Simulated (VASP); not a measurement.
# Al (Fm-3m) in VASP: notebook, part 2 of 2

VASP 6.6.1.

### Step 3. Relaxation of cell and atoms, PBE

This run uses another cell than the first one, of 16.60 Å³/atom.

INCAR

```
SYSTEM = Al
PREC = Accurate ; ENCUT = 500
EDIFF = 1E-7 ; ISMEAR = -1
SIGMA = 0.1 ; LREAL = .False.
LASPH = .True. ; NELM = 120
ALGO = Normal ; ISIF = 3
LWAVE = .False. ; LCHARG = .False.
GGA = PE ; IBRION = 2
NSW = 80 ; EDIFFG = -0.01
GGA_COMPAT = .False. ; NELMIN = 4
```

KPOINTS

```
regular mesh
0
Gamma
  13 13 13
  0 0 0
```

POSCAR

```
Al
1.0
    0.0000000000      2.0247900000      2.0247900000
    2.0247900000      0.0000000000      2.0247900000
    2.0247900000      2.0247900000      0.0000000000
Al
1
Direct
    0.0000000000      0.0000000000      0.0000000000
```

Potentials or basis: VASP PAW PBE potentials, release 64 (Al).

Command:

```
$ cat potpaw_PBE.64/Al/POTCAR > POTCAR
$ mpirun -np 1 vasp_std > vasp.out
```

OUTCAR:

```text
SYSTEM = Al
   PREC = Accurate
   ENCUT = 500
   EDIFF = 1E-7
   ISMEAR = -1
   LREAL = .False.
   LASPH = .True.
   NELM = 120
   ISIF = 3
   GGA = PE
   IBRION = 2
   NSW = 80
   EDIFFG = -0.01
   NELMIN = 4

 ion  position               nearest neighbor table
   1  0.000  0.000  0.000-

  LATTYP: Found a face centered cubic cell.
 ALAT       =     4.0495800000

  Lattice vectors:

 A1 = (   0.0000000000,   2.0247900000,   2.0247900000)
 A2 = (   2.0247900000,   0.0000000000,   2.0247900000)
 A3 = (   2.0247900000,   2.0247900000,   0.0000000000)

Analysis of symmetry for initial positions (statically):
=====================================================================
 Subroutine PRICEL returns:
 Original cell was already a primitive cell.

 Routine SETGRP: Setting up the symmetry group for a
 face centered cubic supercell.

 Subroutine GETGRP returns: Found 48 space group operations
 (whereof 48 operations were pure point group operations)
 out of a pool of 48 trial point group operations.

The static configuration has the point symmetry O_h .

[... 201 lines left out ...]

  energy without entropy =       -3.73515641  energy(sigma->0) =       -3.74230602

 E-fermi :   7.9674     XC(G=0): -10.2065

 val. band max:        7.9572501378   @ k =  -0.2308   0.3846   0.1538
 cond. band min:       8.0347240890   @ k =   0.4615   0.2308   0.0000
 fundamental gap:      0.0774739513
 Fermi energy:         7.9673803583

 k-point     1 :       0.0000    0.0000    0.0000
  band No.  band energies     occupation
      1      -3.1244      2.00000
      2      20.6637      0.00000
      3      20.6637      0.00000
      4      20.6637      0.00000
      5      22.1762      0.00000
[... 177 lines left out ...]
 k-point    24 :       0.4615    0.1538    0.0000
  band No.  band energies     occupation
      1       1.9415      2.00000
      2       6.5984      2.00000
      3      15.1219      0.00000
      4      16.2566      0.00000
      5      18.0199      0.00000

 [... further k-points ...]

------------------------ aborting loop because EDIFF is reached ----------------------------------------

  FORCE on cell =-STRESS in cart. coord.  units (eV):
  Direction    XX          YY          ZZ          XY          YZ          ZX
  --------------------------------------------------------------------------------------
  -------------------------------------------------------------------------------------
  Total        0.0094687      0.0094687      0.0094687     -0.0000000      0.0000000     -0.0000000
  in kB        0.9219647      0.9219647      0.9219647     -0.0000000      0.0000000     -0.0000000
  external PRESSURE =       0.9219647 kB  Pullay stress =       0.0000000 kB

 VOLUME and BASIS-vectors are now :
 -----------------------------------------------------------------------------
  energy-cutoff  :      500.00
  volume of cell :       16.45
      direct lattice vectors                 reciprocal lattice vectors
    -0.000000000  2.018761856  2.018761856    -0.247676564  0.247676564  0.247676564
     2.018761856 -0.000000000  2.018761856     0.247676564 -0.247676564  0.247676564
     2.018761856  2.018761856  0.000000000     0.247676564  0.247676564 -0.247676564

 POSITION                                       TOTAL-FORCE (eV/Angst)
 -----------------------------------------------------------------------------------
      4.03752      2.01876      2.01876         0.000000     -0.000000     -0.000000
 -----------------------------------------------------------------------------------
    total drift:                               -0.000000     -0.000000     -0.000000

  FREE ENERGIE OF THE ION-ELECTRON SYSTEM (eV)
  ---------------------------------------------------
  free  energy   TOTEN  =        -3.7494556372 eV

  energy  without entropy=       -3.7351564057  energy(sigma->0) =       -3.74230602

 reached required accuracy - stopping structural energy minimisation
```

OSZICAR:

```text
N       E                     dE             d eps       ncg     rms          rms(c)
DAV:   1    -0.130451138434E+01   -0.13045E+01   -0.96512E+02   900   0.335E+02
DAV:   2    -0.375144981586E+01   -0.24469E+01   -0.21445E+01  1125   0.307E+01
DAV:   3    -0.377160435388E+01   -0.20155E-01   -0.19628E-01  1110   0.342E+00
DAV:   4    -0.377166861370E+01   -0.64260E-04   -0.64260E-04  1140   0.211E-01
DAV:   5    -0.377166910334E+01   -0.48964E-06   -0.48955E-06  1080   0.158E-02    0.130E+00
DAV:   6    -0.375870732279E+01    0.12962E-01   -0.16860E-03  1025   0.313E-01    0.755E-01
DAV:   7    -0.374922407413E+01    0.94832E-02   -0.50722E-03  1000   0.507E-01    0.145E-01
DAV:   8    -0.374922033002E+01    0.37441E-05   -0.24742E-05  1045   0.532E-02    0.686E-03
DAV:   9    -0.374921885752E+01    0.14725E-05   -0.10045E-06  1065   0.684E-03    0.120E-03
DAV:  10    -0.374921846191E+01    0.39561E-06   -0.57325E-09   840   0.829E-04    0.733E-04
DAV:  11    -0.374921838085E+01    0.81058E-07   -0.28371E-10   525   0.162E-04
   1 F= -.37492184E+01 E0= -.37420019E+01  d E =-.374922E+01
       N       E                     dE             d eps       ncg     rms          rms(c)
DAV:   1    -0.374948270138E+01   -0.26424E-03   -0.39619E-03  1090   0.398E-01    0.527E-02
DAV:   2    -0.374946667062E+01    0.16031E-04   -0.24997E-05   905   0.438E-02    0.197E-02
DAV:   3    -0.374945606821E+01    0.10602E-04   -0.36790E-06  1020   0.122E-02    0.611E-03
DAV:   4    -0.374945559117E+01    0.47705E-06   -0.35561E-07  1080   0.368E-03    0.380E-03
DAV:   5    -0.374945563719E+01   -0.46027E-07   -0.35763E-09   480   0.623E-04
   2 F= -.37494556E+01 E0= -.37423060E+01  d E =-.237256E-03
```

CONTCAR:

```text
Al
   1.00000000000000
    -0.0000000000000000    2.0187618560712588    2.0187618560712588
     2.0187618560712588   -0.0000000000000000    2.0187618560712588
     2.0187618560712588    2.0187618560712588    0.0000000000000000
  Al
     1
Direct
     0.0000000000000000    1.0000000000000000    1.0000000000000000

  0.00000000E+00  0.00000000E+00  0.00000000E+00
```

Run time: 5.5 s. Hardware: 1 thread of Intel Xeon 8481C, shared host; peak memory 0.13 GiB.

What came out:

```
Free energy                           : -3.7495 eV
Relaxed volume                        : 16.45 Å³/atom
Relaxed cell                          : a = 2.855 Å, b = 2.855 Å, c = 2.855 Å, α = 60.00°, β = 60.00°, γ = 60.00°
Space group after relaxing (to 0.1 Å) : Fm-3m (No. 225)
Energy gained by relaxing             : 0.2 meV/atom
Ionic steps                           : 2
Pressure after relaxing               : 0.1 GPa
Band gap on the k mesh                : zero (an odd number of electrons rules out a gap without spin polarisation)
```

The path:
| step | energy change (eV) | largest force (eV/Å) | pressure (GPa) | volume (Å³) |
| --- | --- | --- | --- | --- |
| 1 | 0.0000 | 0.0000 | -0.60 | 16.60 |
| 2 | -0.0002 | 0.0000 | 0.09 | 16.45 |

Final structure:
```
Al
1.0
     0.00000    2.01876    2.01876
     2.01876    0.00000    2.01876
     2.01876    2.01876    0.00000
Al
1
Direct
  0.00000 0.00000 0.00000
```

### Step 4. Single point, PBE0

POSCAR

```
Al
1.0
    0.0000000000      2.0199631025      2.0199631025
    2.0199631025      0.0000000000      2.0199631025
    2.0199631025      2.0199631025      0.0000000000
Al
1
Direct
    0.0000000000      0.0000000000      0.0000000000
```

INCAR.step1

```
SYSTEM = Al
PREC     = Accurate       ! precision mode
ENCUT    = 400            ! plane-wave cutoff, eV
EDIFF    = 1E-5           ! SCF threshold, eV
ISMEAR   = -1             ! smearing method
SIGMA    = 0.1            ! smearing width, eV
LREAL    = .FALSE.        ! projectors in reciprocal space
LASPH    = .TRUE.         ! aspherical terms in the spheres
NELM     = 120            ! most SCF steps
ALGO     = Normal         ! electronic algorithm
ISIF     = 2              ! what is computed and relaxed
LWAVE    = .TRUE.         ! write WAVECAR
LCHARG   = .FALSE.        ! write CHGCAR
NBANDS   = 8              ! bands
GGA      = PE             ! functional
GGA_COMPAT= .FALSE.
```

INCAR.step2

```
SYSTEM = Al
PREC     = Accurate       ! precision mode
ENCUT    = 400            ! plane-wave cutoff, eV
EDIFF    = 1E-6           ! SCF threshold, eV
ISMEAR   = -1             ! smearing method
SIGMA    = 0.1            ! smearing width, eV
LREAL    = .FALSE.        ! projectors in reciprocal space
LASPH    = .TRUE.         ! aspherical terms in the spheres
NELM     = 120            ! most SCF steps
ALGO     = Normal         ! electronic algorithm
ISIF     = 2              ! what is computed and relaxed
LWAVE    = .FALSE.        ! write WAVECAR
LCHARG   = .FALSE.        ! write CHGCAR
GGA      = PE             ! functional
LHFCALC  = .TRUE.         ! exact exchange
AEXX     = 0.25           ! exact-exchange fraction
PRECFOCK = Normal       
NBANDS   = 8              ! bands
ISTART   = 1            
GGA_COMPAT= .FALSE.
```

KPOINTS

```
Automatic mesh
0
G
  7 7 7
  0 0 0
```

Command:

```
$ cat potpaw_PBE.64/Al/POTCAR > POTCAR
$ cp INCAR.step1 INCAR
$ mpirun -np 1 vasp_std > vasp.out
$ cp INCAR.step2 INCAR
$ mpirun -np 1 vasp_std > vasp.out
```

Wall time 2.1 min (1 thread of Intel Xeon (Emerald Rapids), shared host); peak memory 0.12 GiB.

It converged, with:

| Quantity | Value |
| --- | --- |
| Free energy | -4.4754 eV |
| Pressure | -2.1 GPa |
| Band gap on the k mesh | zero (an odd number of electrons rules out a gap without spin polarisation) |

Levels at points of the mesh, in eV from the Fermi level:
| k point | band 1 | band 2 | band 3 | band 4 | band 5 | band 6 |
| --- | --- | --- | --- | --- | --- | --- |
| (0.00, 0.00, 0.00) | -13.22 | 14.04 | 14.04 | 14.04 | 15.57 | 15.57 |

Caveat: the k points lie up to 0.38 Å⁻¹ apart, too coarse for converged energies and pressures of a metal; the PAW data sets were made with another functional, which shifts forces and pressure a little.

### Step 5. The runs side by side

```tsv
task	level	spin	cell	k mesh	cutoff (eV)	grid for exact exchange (PRECFOCK)	share of exact exchange	gap on the mesh (eV)	pressure (GPa)
single point	PBE	non-collinear, zero start, SOC	a = 2.857 Å, angles 60.0°, 1 atom	13 × 13 × 13	500	-	-	-	0.0
relaxation of cell and atoms	PBE	off	relaxed from a = 2.863 Å, angles 60.0°, 1 atom	13 × 13 × 13	500	-	-	none	0.1
single point	PBE0	off	a = 2.857 Å, angles 60.0°, 1 atom	7 × 7 × 7	400	Normal	0.25	none	-2.1
```

Alike in all rows: potentials or basis VASP PAW PBE potentials, release 64 (Al); smearing fermi-dirac 0.1 eV.

Caveats: some runs use coarse meshes; the PAW data sets were made with another functional, which shifts forces and pressure a little (at least some runs).

Absolute energies hang on the potentials; compare differences alone.

The gap in the log of VASP goes by the Fermi energy; the results here count the filled bands.